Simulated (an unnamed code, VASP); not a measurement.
**Two plane-wave programs on ZnS**

```
Zn S
1.0
     3.78224    0.00000    0.00000
    -1.89112    3.27551    0.00000
     0.00000    0.00000    6.20818
Zn S
2 2
Direct
  0.33333 0.66667 0.97212
  0.66667 0.33333 0.47212
  0.33333 0.66667 0.40288
  0.66667 0.33333 0.90288
```

Change from the starting cell: polar distortion scaled by 0.55.

Alike in both runs: task single point; functional LDA; k mesh 9 × 9 × 6; no spin polarisation.

|  | VASP | unnamed code |
| --- | --- | --- |
| version | VASP 6.6.1 | unnamed code |
| potentials or method | VASP PAW LDA potentials, release 64 (Zn, S), cutoff 520 eV | scalar-relativistic, plane waves, PAW |
| occupations | gaussian, width 0.01 eV | fixed |
| valence electrons in the cell | 36 | 36 |

|  | VASP | unnamed code | unnamed code less VASP |
| --- | --- | --- | --- |
| gap on the k mesh at the Fermi level (eV) | 2.26 | 2.22 | -0.035 |
| least direct gap on the mesh (eV) | 2.26 | 2.22 | -0.035 |
| pressure (GPa) | 0.5 | 0.2 | -0.25 |
| traceless stress, the component that is largest in VASP (GPa) | -4.51 | -4.37 | +0.148 |
| rms of the force components (eV/Å) | 0.477 | 0.471 | -0.0062 |

LDA's correlation is that of Perdew and Zunger in VASP and of Perdew and Wang (1992) in the unnamed code. Atom by atom the forces differ by 0.006 eV/Å (rms over components).

Cost of the runs:

|  | VASP | unnamed code |
| --- | --- | --- |
| wall time | not given | 18 s |
| run on | 1 core | 4 threads |
| processor | Intel Xeon Platinum 8488C (Sapphire Rapids) | AMD EPYC (Zen 3) |
| launch command | `mpirun -np 1 vasp_std > vasp.out` | `dft run input.yaml --threads 4 --pin off --max-ram 10240MiB --backend cpu --events-out ev --progress --plain --runs-dir out` |

Each time is that of a single run on a host shared with other jobs, which can slow it. A time includes anything else that the run computed. The unnamed code was a development build. These times show the scale of the cost.
